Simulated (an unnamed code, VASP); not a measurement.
Two plane-wave programs on SiO2

```
Si O
1.0
    -2.85204    2.88887    2.35968
     2.85204   -2.88887    2.35968
     2.85204    2.88887   -2.35968
Si O
2 4
Direct
  0.75000 0.75000 0.00000
  0.25000 0.25000 0.00000
  0.85557 0.85309 0.70866
  0.35557 0.64691 0.00247
  0.64443 0.35309 0.99753
  0.14443 0.14691 0.29134
```

Alike in both runs: functional PBE; dispersion D3(BJ); k mesh 6 × 6 × 6; occupations gaussian, width 0.02 eV; no spin polarisation.

The unnamed code relaxed the structure, and its values are those at the end. VASP's run is a single point on that final structure, the one shown.

|  | VASP | unnamed code |
| --- | --- | --- |
| version | VASP 6.6.1 | unnamed code |
| potentials or method | VASP PAW PBE potentials, release 64 (Si, O) | scalar-relativistic, plane waves, PAW |
| plane-wave cutoff (eV) | 520 | 420 |
| valence electrons in the cell | 32 | 32 |

|  | VASP | unnamed code | unnamed code less VASP |
| --- | --- | --- | --- |
| gap on the k mesh at the Fermi level (eV) | 4.81 | 4.82 | +0.008 |
| least direct gap on the mesh (eV) | 5.31 | 5.34 | +0.022 |
| pressure (GPa) | 0.5 | 0.0 | -0.45 |
| rms of the force components (eV/Å) | 0.043 | 0.000 | -0.0421 |

Run times:

- unnamed code: 33 s of wall time on 4 threads (processor not recorded), started by `dft run input.yaml --threads 4 --pin off --max-ram 12288MiB --backend cpu --events-out ev --progress --plain --runs-dir out`.

Each time is that of a single run on a shared host, so it is rough. The unnamed code's time covers its whole relaxation, of 24 steps. The unnamed code was a development build. These times show the scale of the cost.
